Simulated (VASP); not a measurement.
# Sb in VASP: single point with LDA

Aim: the single point of Sb with LDA.

Program: VASP 6.6.1. These are calculated values, not measurements. Logs are shortened: lines on timing, memory, paths and dates and some standing lists are left out, and cuts for length are marked.

**1. The cell of the first run**

The cell holds a slab with vacuum, 2 atoms: a = 3.993 Å, b = 3.993 Å, c = 26.400 Å, α = 90.00°, β = 90.00°, γ = 120.00°.

**2. Single point, LDA**

INCAR reads:

```
  PREC = Accurate
  ENCUT = 400
  EDIFF = 1E-6
  ISMEAR = 0
  SIGMA = 0.04
  LREAL = F
  LASPH = T
  NELM = 120
  ALGO = Normal
  ISIF = 2
  LWAVE = F
  LCHARG = F
  LDIPOL = T
  IDIPOL = 3
  DIPOL = 0.5 0.5 0.315
  GGA = CA
  NBANDS = 12
  GGA_COMPAT = F
  NELMDL = -8
```

KPOINTS reads:

```
Automatic mesh
0
Gamma
  12 12 1
```

POSCAR reads:

```
Sb
1.0
    3.9926391776      0.0000000000      0.0000000000
   -1.9963195888      3.4577269559      0.0000000000
    0.0000000000      0.0000000000     26.4000000000
Sb
2
Direct
    0.3333333333      0.6666666667      0.2839688324
    0.6666666667      0.3333333333      0.3458024895
```

Potentials or basis: VASP PAW LDA potentials, release 64 (Sb).

Run with:

```sh
cat potpaw_LDA.64/Sb/POTCAR > POTCAR
mpirun -np 1 vasp_std > vasp.out
```

OUTCAR:

```text
PREC = Accurate
   ENCUT = 400
   EDIFF = 1E-6
   ISMEAR = 0
   LREAL = F
   LASPH = T
   NELM = 120
   ISIF = 2
   GGA = CA
   NELMDL = -8

 ion  position               nearest neighbor table
   1  0.333  0.667  0.284-   2 2.82   2 2.82   2 2.82
   2  0.667  0.333  0.346-   1 2.82   1 2.82   1 2.82

  LATTYP: Found a hexagonal cell.
 ALAT       =     3.9926391776
 C/A-ratio  =     6.6121677481

  Lattice vectors:

 A1 = (   3.9926391776,   0.0000000000,   0.0000000000)
 A2 = (  -1.9963195888,   3.4577269559,   0.0000000000)
 A3 = (   0.0000000000,   0.0000000000,  26.4000000000)

Analysis of symmetry for initial positions (statically):
=====================================================================
 Subroutine PRICEL returns:
 Original cell was already a primitive cell.

 Routine SETGRP: Setting up the symmetry group for a
 hexagonal supercell.

 Subroutine GETGRP returns: Found 12 space group operations
 (whereof  6 operations were pure point group operations)
 out of a pool of 24 trial point group operations.

The static configuration has the point symmetry C_3v.
 The point group associated with its full space group is D_3d.

Analysis of symmetry for dynamics (positions and initial velocities):
=====================================================================
 Subroutine PRICEL returns:
 Original cell was already a primitive cell.

 Routine SETGRP: Setting up the symmetry group for a
 hexagonal supercell.

 Subroutine GETGRP returns: Found 12 space group operations
 (whereof  6 operations were pure point group operations)
 out of a pool of 24 trial point group operations.

The dynamic configuration has the point symmetry C_3v.
 The point group associated with its full space group is D_3d.

 Subroutine INISYM returns: Found 12 space group operations
 (whereof  6 operations are pure point group operations),
 and found     1 'primitive' translations

----------------------------------------------------------------------------------------

                                     Primitive cell

  volume of cell :     364.4640

  direct lattice vectors                    reciprocal lattice vectors
     3.992639178  0.000000000  0.000000000     0.250460900  0.144603668  0.000000000
    -1.996319589  3.457726956  0.000000000     0.000000000  0.289207336  0.000000000
     0.000000000  0.000000000 26.400000000     0.000000000  0.000000000  0.037878788

  length of vectors
     3.992639178  3.992639178 26.400000000     0.289207336  0.289207336  0.037878788

  position of ions in fractional coordinates (direct lattice)
     0.333333333  0.666666667  0.283968832
     0.666666667  0.333333333  0.345802490

  ion indices of the primitive-cell ions
   primitive index   ion index
                 1           1
                 2           2

----------------------------------------------------------------------------------------

 KPOINTS: Automatic mesh

Automatic generation of k-mesh.
 Grid dimensions read from file:
 generate k-points for:   12   12    1

 Generating k-lattice:

  Cartesian coordinates                     Fractional coordinates (reciprocal lattice)
     0.020871742  0.012050306  0.000000000     0.083333333  0.000000000  0.000000000
     0.000000000  0.024100611  0.000000000     0.000000000  0.083333333  0.000000000
     0.000000000  0.000000000  0.037878788     0.000000000  0.000000000  1.000000000

  Length of vectors
     0.024100611  0.024100611  0.037878788

  Shift w.r.t. Gamma in fractional coordinates (k-lattice)
     0.000000000  0.000000000  0.000000000

 Subroutine IBZKPT returns following result:
 ===========================================

 Found     19 irreducible k-points:

 Following reciprocal coordinates:
            Coordinates               Weight
  0.000000  0.000000  0.000000      1.000000
  0.083333  0.000000  0.000000      6.000000
  0.166667  0.000000  0.000000      6.000000
  0.250000  0.000000  0.000000      6.000000
  0.333333  0.000000  0.000000      6.000000
  0.416667  0.000000  0.000000      6.000000
[... 11 lines left out ...]
  0.333333  0.250000  0.000000     12.000000
  0.333333  0.333333  0.000000      2.000000
   k-points           NKPTS =     19   k-points in BZ     NKDIM =     19   number of bands    NBANDS=     12
   number of dos      NEDOS =    301   number of ions     NIONS =      2
   total plane-waves  NPLWV = 141120
   dimension x,y,z NGX =    28 NGY =   28 NGZ =  180
   dimension x,y,z NGXF=    56 NGYF=   56 NGZF=  360
   ions per type =               2
   NGX,Y,Z   is equivalent  to a cutoff of  11.66, 11.66, 11.33 a.u.
   NGXF,Y,Z  is equivalent  to a cutoff of  23.32, 23.32, 22.67 a.u.
 SYSTEM =  unknown system
   PREC   = accura    normal or accurate (medium, high low for compatibility)
   ISTART =      0    job   : 0-new  1-cont  2-samecut
   ICHARG =      2    charge: 1-file 2-atom 10-const
   ISPIN  =      1    spin polarized calculation?
   LNONCOLLINEAR =      F non collinear calculations
   LSORBIT =      F    spin-orbit coupling
   LASPH  =      T    aspherical Exc in radial PAW
   ENCUT  =  400.0 eV  29.40 Ry    5.42 a.u.   6.51  6.51 43.05*2*pi/ulx,y,z
   NELM   =    120;   NELMIN=  2; NELMDL= -8     # of ELM steps
   EDIFF  = 0.1E-05   stopping-criterion for ELM
   LREAL  =      F    real-space projection
   EDIFFG = 0.1E-04   stopping-criterion for IOM
   NSW    =      0    number of steps for IOM
   IBRION =     -1    ionic relax: 0-MD 1-quasi-New 2-CG
   NFREE  =      0    steps in history (QN), initial steepest desc. (CG)
   ISIF   =      2    stress and relaxation
   ISYM   =      2    0-nonsym 1-usesym 2-fastsym
   POTIM  = 0.5000    time-step for ionic-motion
   TEBEG  =    0.0;   TEEND  =   0.0 temperature during run
   PSTRESS=    0.0 pullay stress
   NELECT =      10.0000    total number of electrons
   NUPDOWN=      -1.0000    fix difference up-down
   EMIN   =  10.00;   EMAX   =-10.00  energy-range for DOS
   EFERMI =   0.00;   METHOD = LEGACY
   ISMEAR =     0;   SIGMA  =   0.04  broadening in eV -4-tet -1-fermi 0-gaus
   EFERMI_NEDOS =   21; number of points for ismear=-14 and -15
   IALGO  =     38    algorithm
   IMIX   =      4    mixing-type and parameters
     AMIX     =   0.40;   BMIX     =  1.00
     AMIX_MAG =   1.60;   BMIX_MAG =  1.00
  volume/ion in A,a.u.               =     182.23      1229.76
  Fermi-wavevector in a.u.,A,eV,Ry     =   0.493768  0.933087  3.317198  0.243807
  Thomas-Fermi vector in A             =   1.498358
   LORBIT       =      0    0 simple, 1 ext, 2 COOP (PROOUT), +10 PAW based schemes
   GGA     = CA    functional components
   LHFCALC =     F    Hartree Fock is set to
   AEXX    =    0.0000 exact exchange contribution
   IVDW    =     0    specifies the selected vdW correction
   LEPSILON=     F    determine dielectric tensor
   LRPA    =     F    only Hartree local field effects (RPA)
 non-spin polarized calculation
 Gauss-broadening in eV      SIGMA  =   0.04
  energy-cutoff  :      400.00
  volume of cell :      364.46
 maximum number of plane-waves:      6711
 NGX is ok and might be reduce to    28

 dipolmoment           0.000000      0.000000     -0.000008 electrons x Angstroem

 number of electron      10.0000000 magnetization

 dipolmoment           0.000000      0.000000      0.000001 electrons x Angstroem

 Free energy of the ion-electron system (eV)
  ---------------------------------------------------
  ext. energy  EPLUGINS =         0.00000000
  ---------------------------------------------------
  free energy    TOTEN  =        -9.12932646 eV

  energy without entropy =       -9.12932646  energy(sigma->0) =       -9.12932646

 E-fermi :  -2.8273     XC(G=0):  -2.1457

 val. band max:       -3.0153692007   @ k =   0.0000   0.0000   0.0000
 cond. band min:      -1.9524320349   @ k =   0.3333   0.0000   0.0000
 fundamental gap:      1.0629371658
 Fermi energy:        -2.8272524520

 k-point     1 :       0.0000    0.0000    0.0000
  band No.  band energies     occupation
      1     -14.9333      2.00000
      2      -9.5899      2.00000
      3      -3.9370      2.00000
      4      -3.0154      2.00000
      5      -3.0154      2.00000
      6      -1.3157      0.00000
      7      -0.1623      0.00000
      8      -0.1623      0.00000
      9       1.2565      0.00000
     10       1.6322      0.00000
     11       2.0844      0.00000
     12       2.3600      0.00000

 k-point     2 :       0.0833    0.0000    0.0000
  band No.  band energies     occupation
      1     -14.8523      2.00000
      2      -9.5720      2.00000
      3      -3.8914      2.00000
      4      -3.8282      2.00000
      5      -3.2100      2.00000
      6      -0.8358      0.00000
      7      -0.2325      0.00000
      8       0.0223      0.00000
      9       1.3731      0.00000
     10       1.7159      0.00000
     11       2.1686      0.00000
     12       2.4494      0.00000

 k-point     3 :       0.1667    0.0000    0.0000
  band No.  band energies     occupation
      1     -14.6116      2.00000
      2      -9.5554      2.00000
      3      -5.0404      2.00000
      4      -3.7848      2.00000
      5      -3.6358      2.00000
      6      -1.2901      0.00000
      7       0.3664      0.00000
      8       0.4121      0.00000
      9       1.6266      0.00000
     10       1.9711      0.00000
     11       2.4123      0.00000
     12       2.7025      0.00000
[... 211 lines left out ...]
 k-point    18 :       0.3333    0.2500    0.0000
  band No.  band energies     occupation
      1     -12.3665      2.00000
      2     -11.2993      2.00000
      3      -6.7945      2.00000
      4      -5.4551      2.00000
      5      -4.6798      2.00000
      6      -1.6008      0.00000
      7       0.0772      0.00000
      8       0.6811      0.00000
      9       3.2015      0.00000
     10       3.6947      0.00000
     11       4.1664      0.00000
     12       4.5978      0.00000

 k-point    19 :       0.3333    0.3333    0.0000
  band No.  band energies     occupation
      1     -11.8175      2.00000
      2     -11.8175      2.00000
      3      -6.9926      2.00000
      4      -5.0509      2.00000
      5      -5.0509      2.00000
      6      -1.8337      0.00000
      7       0.5058      0.00000
      8       0.5058      0.00000
      9       3.4271      0.00000
     10       4.3882      0.00000
     11       4.3882      0.00000
     12       4.7868      0.00000

------------------------ aborting loop because EDIFF is reached ----------------------------------------

 vacuum level on the upper side and lower side of the slab       (xc-potential included)        -0.007        -0.007

  FORCE on cell =-STRESS in cart. coord.  units (eV):
  Direction    XX          YY          ZZ          XY          YZ          ZX
  --------------------------------------------------------------------------------------
  -------------------------------------------------------------------------------------
  Total        0.2300734      0.2300734      0.2154096      0.0000000      0.0000000      0.0000000
  in kB        1.0113983      1.0113983      0.9469366      0.0000000      0.0000000      0.0000000
  external PRESSURE =       0.9899111 kB  Pullay stress =       0.0000000 kB

 VOLUME and BASIS-vectors are now :
 -----------------------------------------------------------------------------
  energy-cutoff  :      400.00
  volume of cell :      364.46
      direct lattice vectors                 reciprocal lattice vectors
     3.992639178  0.000000000  0.000000000     0.250460900  0.144603668  0.000000000
    -1.996319589  3.457726956  0.000000000     0.000000000  0.289207336  0.000000000
     0.000000000  0.000000000 26.400000000     0.000000000  0.000000000  0.037878788

 POSITION                                       TOTAL-FORCE (eV/Angst)
 -----------------------------------------------------------------------------------
     -0.00000      2.30515      7.49678         0.000000     -0.000000     -0.134923
      1.99632      1.15258      9.12919        -0.000000      0.000000      0.134923
 -----------------------------------------------------------------------------------
    total drift:                               -0.000000      0.000000      0.000002

  FREE ENERGIE OF THE ION-ELECTRON SYSTEM (eV)
  ---------------------------------------------------
  free  energy   TOTEN  =        -9.1293264619 eV

  energy  without entropy=       -9.1293264619  energy(sigma->0) =       -9.12932646

 vacuum level on the upper side and lower side of the slab         1.904         1.904
```

It took 2.5 min on 1 thread of Intel Xeon 8481C, shared host; peak memory 0.29 GiB.

Results:

| Property | Result |
| --- | --- |
| Free energy | -9.1293 eV |
| Largest force | 0.135 eV/Å |
| Band gap on the k mesh | 1.06 eV (least direct gap 1.70 eV) |

Forces on the atoms (eV/Å):
```
Sb   0.000  0.000 -0.135
Sb   0.000  0.000  0.135
```

Caveat: spin-orbit coupling is left out, which moves the levels of the heavy elements.
